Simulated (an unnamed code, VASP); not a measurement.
# Two plane-wave programs on CdIn2O4

```
CELL_PARAMETERS angstrom
0.00000 4.60036 4.60036
4.60036 0.00000 4.60036
4.60036 4.60036 0.00000
ATOMIC_POSITIONS crystal
Cd 0.25000 0.25000 0.25000
Cd 0.00000 0.00000 0.00000
In 0.12500 0.62500 0.62500
In 0.62500 0.62500 0.62500
In 0.62500 0.12500 0.62500
In 0.62500 0.62500 0.12500
O 0.86188 0.86188 0.86188
O 0.83563 0.38812 0.38812
O 0.38812 0.38812 0.83563
O 0.38812 0.83563 0.38812
O 0.86188 0.86188 0.41437
O 0.86188 0.41437 0.86188
O 0.38812 0.38812 0.38812
O 0.41437 0.86188 0.86188
```

Alike in both runs: task single point; functional r2SCAN; k mesh 6 × 6 × 6; no spin polarisation.

```csv
,VASP,unnamed code
version,VASP 6.6.1,unnamed code
potentials or method,"VASP PAW PBE potentials, release 64 (Cd, In_d, O)","plane waves, PAW"
plane-wave cutoff (eV),660,500
occupations,"gaussian, width 0.01 eV",fixed
valence electrons in the cell,124,140
```

```tsv
	VASP	unnamed code	unnamed code less VASP
gap on the k mesh at the Fermi level (eV)	1.57	1.57	-0.001
pressure (GPa)	1.0	0.0	-0.98
rms of the force components (eV/Å)	0.003	0.000	-0.0033
```

VASP's potentials were made for PBE, not for r2SCAN. Atom by atom the forces differ by 0.004 eV/Å (rms over components). VASP's potentials hold 124 valence electrons a cell and the unnamed code's 140, so a difference there can come from the potentials and not from the codes.

Time and hardware:

|  | VASP | unnamed code |
| --- | --- | --- |
| wall time | not given | 7.3 s |
| run on | 1 core | 2 threads |
| processor | AMD EPYC 9R45 (Zen 5) | AMD EPYC 7R13 (Zen 3) |
| GPUs | none | 1 NVIDIA H100 GPU |
| launch command | `mpirun -np 1 vasp_std > vasp.out` | not recorded |

Each run was timed once on a host shared with other jobs, which can slow it. A run may also have computed things that aren't shown. The unnamed code was a development build. These times show the scale of the cost.
